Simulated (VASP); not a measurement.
Input of a VASP 6.6.1 run:

The input INCAR:

```
SYSTEM = MgS
ALGO = Normal
EDIFF = 1E-6
ENCUT = 600
GGA = PE
GGA_COMPAT = .False.
ISIF = 2
ISMEAR = 0
LASPH = .True.
LCHARG = .False.
LREAL = .False.
LWAVE = .False.
NBANDS = 16
NELM = 120
PREC = Accurate
SIGMA = 0.1
```

Contents of KPOINTS:

```
k-points
0
Gamma
  6 6 4
  0 0 0
```

POSCAR

```
MgS
1.0
    3.8949183690      0.0000000000      0.0000000000
    0.0000000000      3.8949183690      0.0000000000
    0.0000000000      0.0000000000      5.0167648526
Mg S
2 2
Direct
    0.0000000000      0.0000000000      0.0000000000
    0.5000000000      0.5000000000      0.5000000000
    0.5000000000      0.5000000000      0.0000000000
    0.0000000000      0.0000000000      0.5000000000
```

Potentials or basis: VASP PAW PBE potentials, release 64 (Mg, S).

Command:

```console
$ cat potpaw_PBE.64/Mg/POTCAR potpaw_PBE.64/S/POTCAR > POTCAR
$ mpirun -np 1 vasp_std > vasp.out
```

Task: What does it give for the pressure?

Result: -3.1 GPa.

Task: Predict the band gap on the k mesh.

Result: 2.31 eV.

Stress tensor (GPa, compression positive):
```
-5.58  0.00  0.00
 0.00 -5.58  0.00
 0.00  0.00  1.87
```

Caveat: the stress differs along the axes, from -6 to 2 GPa. A k mesh can miss the band edges.

Time and hardware: the PBE single point behind this (4 atoms in its input) took 49 s of wall time on one MPI rank of AMD EPYC (Zen 3). The host was shared with other jobs.
